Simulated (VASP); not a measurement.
# W (Im-3m) in VASP: a series of runs

Runs on W. Level: PBE. Tasks: relaxation of cell and atoms, single point.

All numbers are computed with VASP 6.6.1; they aren't measurements. Logs are shortened: lines on timing, memory, paths and dates and some standing lists are left out, and cuts for length are marked.

### 1 The cell of the first run

Symmetry: Im-3m, No. 229, cubic system. The conventional cell has a = 3.165 Å, b = 3.165 Å, c = 3.165 Å, α = 90.00°, β = 90.00°, γ = 90.00°. Within 3.6 Å of W (site symmetry m-3m) lie 14 W at 2.74 to 3.16 Å.

### 2 Relaxation of cell and atoms, PBE

Contents of INCAR:

```
PREC = Accurate ; ENCUT = 500
EDIFF = 1E-7 ; ISMEAR = 1
SIGMA = 0.2 ; LREAL = F
LASPH = T ; NELM = 120
ALGO = Normal ; ISIF = 3
LWAVE = F ; LCHARG = F
GGA = PE ; IBRION = 2
NSW = 100 ; EDIFFG = -0.002
GGA_COMPAT = F ; NELMIN = 4
```

Contents of KPOINTS:

```
Automatic mesh
0
Gamma
  18 18 18
```

Contents of POSCAR:

```
W
1.0
   -1.5823450000      1.5823450000      1.5823450000
    1.5823450000     -1.5823450000      1.5823450000
    1.5823450000      1.5823450000     -1.5823450000
W
1
Direct
    0.0000000000      0.0000000000      0.0000000000
```

Potentials or basis: VASP PAW PBE potentials, release 64 (W_sv).

Run with:

```bash
cat potpaw_PBE.64/W_sv/POTCAR > POTCAR
mpirun -np 1 vasp_std > vasp.out
```

OUTCAR:

```text
PREC = Accurate
   ENCUT = 500
   EDIFF = 1E-7
   ISMEAR = 1
   LREAL = F
   LASPH = T
   NELM = 120
   ISIF = 3
   GGA = PE
   IBRION = 2
   NSW = 100
   EDIFFG = -0.002
   NELMIN = 4

 ion  position               nearest neighbor table
   1  0.000  0.000  0.000-

  LATTYP: Found a body centered cubic cell.
 ALAT       =     3.1646900000

  Lattice vectors:

 A1 = (  -1.5823450000,   1.5823450000,   1.5823450000)
 A2 = (   1.5823450000,  -1.5823450000,   1.5823450000)
 A3 = (   1.5823450000,   1.5823450000,  -1.5823450000)

Analysis of symmetry for initial positions (statically):
=====================================================================
 Subroutine PRICEL returns:
 Original cell was already a primitive cell.

 Routine SETGRP: Setting up the symmetry group for a
 body centered cubic supercell.

 Subroutine GETGRP returns: Found 48 space group operations
 (whereof 48 operations were pure point group operations)
 out of a pool of 48 trial point group operations.

The static configuration has the point symmetry O_h .

Analysis of symmetry for dynamics (positions and initial velocities):
=====================================================================
 Subroutine PRICEL returns:
 Original cell was already a primitive cell.

 Routine SETGRP: Setting up the symmetry group for a
 body centered cubic supercell.

 Subroutine GETGRP returns: Found 48 space group operations
 (whereof 48 operations were pure point group operations)
 out of a pool of 48 trial point group operations.

The dynamic configuration has the point symmetry O_h .

 Subroutine INISYM returns: Found 48 space group operations
 (whereof 48 operations are pure point group operations),
 and found     1 'primitive' translations

----------------------------------------------------------------------------------------

                                     Primitive cell

  volume of cell :      15.8476

  direct lattice vectors                    reciprocal lattice vectors
    -1.582345000  1.582345000  1.582345000     0.000000000  0.315986716  0.315986716
     1.582345000 -1.582345000  1.582345000     0.315986716  0.000000000  0.315986716
     1.582345000  1.582345000 -1.582345000     0.315986716  0.315986716  0.000000000

  length of vectors
     2.740701935  2.740701935  2.740701935     0.446872699  0.446872699  0.446872699

  position of ions in fractional coordinates (direct lattice)
     0.000000000  0.000000000  0.000000000

  ion indices of the primitive-cell ions
   primitive index   ion index
                 1           1

----------------------------------------------------------------------------------------

 KPOINTS: Automatic mesh

Automatic generation of k-mesh.
 Grid dimensions read from file:
 generate k-points for:   18   18   18

 Generating k-lattice:

  Cartesian coordinates                     Fractional coordinates (reciprocal lattice)
     0.000000000  0.017554818  0.017554818     0.055555556  0.000000000  0.000000000
     0.017554818  0.000000000  0.017554818     0.000000000  0.055555556  0.000000000
     0.017554818  0.017554818  0.000000000     0.000000000  0.000000000  0.055555556

  Length of vectors
     0.024826261  0.024826261  0.024826261

  Shift w.r.t. Gamma in fractional coordinates (k-lattice)
     0.000000000  0.000000000  0.000000000

 Subroutine IBZKPT returns following result:
 ===========================================

 Found    195 irreducible k-points:

 Following reciprocal coordinates:
            Coordinates               Weight
  0.000000  0.000000  0.000000      1.000000
  0.055556  0.000000  0.000000     12.000000
  0.111111  0.000000  0.000000     12.000000
  0.166667  0.000000  0.000000     12.000000
  0.222222  0.000000  0.000000     12.000000
  0.277778  0.000000  0.000000     12.000000
[... 16 lines left out ...]
  0.333333  0.111111 -0.000000     48.000000
  0.388889  0.111111  0.000000     48.000000
 [... further k-points ...]
   k-points           NKPTS =    195   k-points in BZ     NKDIM =    195   number of bands    NBANDS=     11
   number of dos      NEDOS =    301   number of ions     NIONS =      1
   total plane-waves  NPLWV =   8000
   dimension x,y,z NGX =    20 NGY =   20 NGZ =   20
   dimension x,y,z NGXF=    40 NGYF=   40 NGZF=   40
   ions per type =               1
   NGX,Y,Z   is equivalent  to a cutoff of  12.13, 12.13, 12.13 a.u.
   NGXF,Y,Z  is equivalent  to a cutoff of  24.26, 24.26, 24.26 a.u.
 SYSTEM =  unknown system
   PREC   = accura    normal or accurate (medium, high low for compatibility)
   ISTART =      0    job   : 0-new  1-cont  2-samecut
   ICHARG =      2    charge: 1-file 2-atom 10-const
   ISPIN  =      1    spin polarized calculation?
   LNONCOLLINEAR =      F non collinear calculations
   LSORBIT =      F    spin-orbit coupling
   LASPH  =      T    aspherical Exc in radial PAW
   ENCUT  =  500.0 eV  36.75 Ry    6.06 a.u.   5.00  5.00  5.00*2*pi/ulx,y,z
   NELM   =    120;   NELMIN=  4; NELMDL= -5     # of ELM steps
   EDIFF  = 0.1E-06   stopping-criterion for ELM
   LREAL  =      F    real-space projection
   EDIFFG = -.2E-02   stopping-criterion for IOM
   NSW    =    100    number of steps for IOM
   IBRION =      2    ionic relax: 0-MD 1-quasi-New 2-CG
   NFREE  =      1    steps in history (QN), initial steepest desc. (CG)
   ISIF   =      3    stress and relaxation
   ISYM   =      2    0-nonsym 1-usesym 2-fastsym
   POTIM  = 0.5000    time-step for ionic-motion
   TEBEG  =    0.0;   TEEND  =   0.0 temperature during run
   PSTRESS=    0.0 pullay stress
   NELECT =      14.0000    total number of electrons
   NUPDOWN=      -1.0000    fix difference up-down
   EMIN   =  10.00;   EMAX   =-10.00  energy-range for DOS
   EFERMI =   0.00;   METHOD = LEGACY
   ISMEAR =     1;   SIGMA  =   0.20  broadening in eV -4-tet -1-fermi 0-gaus
   EFERMI_NEDOS =   21; number of points for ismear=-14 and -15
   IALGO  =     38    algorithm
   IMIX   =      4    mixing-type and parameters
     AMIX     =   0.40;   BMIX     =  1.00
     AMIX_MAG =   1.60;   BMIX_MAG =  1.00
  volume/ion in A,a.u.               =      15.85       106.94
  Fermi-wavevector in a.u.,A,eV,Ry     =   1.570832  2.968442 33.572544  2.467512
  Thomas-Fermi vector in A             =   2.672506
   LORBIT       =      0    0 simple, 1 ext, 2 COOP (PROOUT), +10 PAW based schemes
   GGA     = PE    functional components
   LHFCALC =     F    Hartree Fock is set to
   AEXX    =    0.0000 exact exchange contribution
   IVDW    =     0    specifies the selected vdW correction
   LEPSILON=     F    determine dielectric tensor
   LRPA    =     F    only Hartree local field effects (RPA)
 conjugate gradient relaxation of ions
 non-spin polarized calculation
 Methfessel and Paxton  Order N= 1 SIGMA  =   0.20
  energy-cutoff  :      500.00
  volume of cell :       15.85
 maximum number of plane-waves:       418
   NGX =  9   NGY =  9   NGZ =  9

--------------------------------------- Ionic step        1  -------------------------------------------

 number of electron      14.0000004 magnetization

 Free energy of the ion-electron system (eV)
  ---------------------------------------------------
  ext. energy  EPLUGINS =         0.00000000
  ---------------------------------------------------
  free energy    TOTEN  =       -12.94391019 eV

  energy without entropy =      -12.94231064  energy(sigma->0) =      -12.94337701

------------------------ aborting loop because EDIFF is reached ----------------------------------------

  FORCE on cell =-STRESS in cart. coord.  units (eV):
  Direction    XX          YY          ZZ          XY          YZ          ZX
  --------------------------------------------------------------------------------------
  -------------------------------------------------------------------------------------
  Total        0.6151532      0.6151532      0.6151532      0.0000000      0.0000000      0.0000000
  in kB       62.1913969     62.1913969     62.1913969      0.0000000      0.0000000      0.0000000
  external PRESSURE =      62.1913969 kB  Pullay stress =       0.0000000 kB
[... 90 lines left out ...]
  energy  without entropy=      -12.9480782924  energy(sigma->0) =      -12.94923917

--------------------------------------- Ionic step        4  -------------------------------------------

 number of electron      14.0000000 magnetization

 Free energy of the ion-electron system (eV)
  ---------------------------------------------------
  ext. energy  EPLUGINS =         0.00000000
  ---------------------------------------------------
  free energy    TOTEN  =       -12.94982535 eV

  energy without entropy =      -12.94809027  energy(sigma->0) =      -12.94924699

 E-fermi :  11.1670     XC(G=0): -13.5317

 val. band max:       11.1621359720   @ k =  -0.2778   0.3333   0.2222
 cond. band min:      11.1785381135   @ k =   0.5000   0.5000   0.2222
 fundamental gap:      0.0164021415
 Fermi energy:        11.1670101971

 k-point     1 :       0.0000    0.0000    0.0000
  band No.  band energies     occupation
      1     -63.0365      2.00000
      2     -26.6265      2.00000
      3     -26.6265      2.00000
      4     -26.6265      2.00000
      5       1.6367      2.00000
      6       9.9728      2.00000
      7       9.9728      2.00000
      8       9.9728      2.00000
      9      13.3857     -0.00000
     10      13.3857     -0.00000
     11      25.6402      0.00000
[... 309 lines left out ...]
 k-point    24 :       0.3889    0.1111    0.0000
  band No.  band energies     occupation
      1     -62.9134      2.00000
      2     -27.7603      2.00000
      3     -27.0532      2.00000
      4     -26.6860      2.00000
      5       5.4423      2.00000
      6       7.8400      2.00000
      7      10.5519      2.00012
      8      13.1514     -0.00000
      9      14.4425     -0.00000
     10      17.4293      0.00000
     11      21.8205      0.00000

 [... further k-points ...]

------------------------ aborting loop because EDIFF is reached ----------------------------------------

  FORCE on cell =-STRESS in cart. coord.  units (eV):
  Direction    XX          YY          ZZ          XY          YZ          ZX
  --------------------------------------------------------------------------------------
  -------------------------------------------------------------------------------------
  Total       -0.0007288     -0.0007288     -0.0007288      0.0000000      0.0000000      0.0000000
  in kB       -0.0722649     -0.0722649     -0.0722649      0.0000000      0.0000000      0.0000000
  external PRESSURE =      -0.0722649 kB  Pullay stress =       0.0000000 kB
[... 16 lines left out ...]
  FREE ENERGIE OF THE ION-ELECTRON SYSTEM (eV)
  ---------------------------------------------------
  free  energy   TOTEN  =       -12.9498253464 eV

  energy  without entropy=      -12.9480902659  energy(sigma->0) =      -12.94924699

 reached required accuracy - stopping structural energy minimisation
```

Wall time 75 s (1 thread of Intel Xeon 8481C, shared host); peak memory 0.16 GiB.

What came out:

```yaml
Free_energy: -12.9498 eV
Relaxed_volume: 16.16 Å³/atom
Relaxed_cell: a = 2.759 Å, b = 2.759 Å, c = 2.759 Å, α = 109.47°, β = 109.47°, γ = 109.47°
Space_group_after_relaxing_to_0.1_Å: Im-3m (No. 229)
Energy_gained_by_relaxing: 5.9 meV/atom
Ionic_steps: 4
Pressure_after_relaxing: 0.0 GPa
Band_gap_on_the_k_mesh: zero (bands 7 and 8 overlap by 6.23 eV)
```

Step by step:
```
step  energy change (eV)  largest force (eV/Å)  pressure (GPa)  volume (Å³)
   1              0.0000                0.0000            6.22        15.85
   2              0.0622                0.0000          -17.96        17.30
   3             -0.0059                0.0000           -0.18        16.17
   4             -0.0059                0.0000           -0.01        16.16
```

Final structure:
```cif
data_structure
_symmetry_space_group_name_H-M 'P 1'
_symmetry_Int_Tables_number 1
_cell_length_a 2.7585
_cell_length_b 2.7585
_cell_length_c 2.7585
_cell_angle_alpha 109.471
_cell_angle_beta 109.471
_cell_angle_gamma 109.471
_cell_volume 16.16
loop_
_atom_site_label
_atom_site_type_symbol
_atom_site_fract_x
_atom_site_fract_y
_atom_site_fract_z
_atom_site_occupancy
W1 W 0.00000 0.00000 0.00000 1
```

Caveat: spin-orbit coupling is left out, which moves the levels of the heavy elements. PBE usually gives volumes a little too large and moduli too small.

### 3 Single point, PBE (16.62 Å³/atom)

This run uses another cell than the first one, of 16.62 Å³/atom.

Contents of INCAR:

```
  ALGO = Normal
  EDIFF = 1E-6
  ENCUT = 500
  GGA = PE
  GGA_COMPAT = False
  ISIF = 2
  ISMEAR = 1
  LASPH = True
  LCHARG = False
  LREAL = False
  LWAVE = False
  NBANDS = 13
  NELM = 120
  PREC = Accurate
  SIGMA = 0.2
```

Contents of KPOINTS:

```
k-points
0
Gamma
  18 18 18
```

Contents of POSCAR:

```
W
1.0
   -1.6075388721      1.6075388721      1.6075388721
    1.6075388721     -1.6075388721      1.6075388721
    1.6075388721      1.6075388721     -1.6075388721
W
1
Direct
    0.0000000000      0.0000000000      0.0000000000
```

Potentials or basis: VASP PAW PBE potentials, release 64 (W_sv).

Run with:

```bash
cat potpaw_PBE.64/W_sv/POTCAR > POTCAR
mpirun -np 1 vasp_std > vasp.out
```

Wall time 19 s (1 thread of Intel Xeon 8481C, shared host); peak memory 0.15 GiB.

It converged, with:

| Property | Result |
| --- | --- |
| Free energy | -12.9385 eV |
| Pressure | -8.1 GPa |
| Band gap on the k mesh | zero (bands 7 and 8 overlap by 5.99 eV) |

Levels at points of the mesh, in eV from the Fermi level:
```csv
k point,band 3,band 4,band 5,band 6,band 7,band 8,band 9,band 10,band 11,band 12
"(0.00, 0.00, 0.00)",-37.87,-37.87,-9.37,-1.15,-1.15,-1.15,2.15,2.15,14.41,14.41
"(0.50, 0.00, 0.00)",-38.23,-37.87,-5.97,-3.34,0.53,2.02,2.94,5.74,10.34,11.36
"(0.50, 0.50, 0.50)",-38.65,-38.65,-5.46,-5.46,4.84,4.84,4.84,7.88,7.88,7.88
```

Caveat: the cell stands under tension; spin-orbit coupling is left out, which moves the levels of the heavy elements.
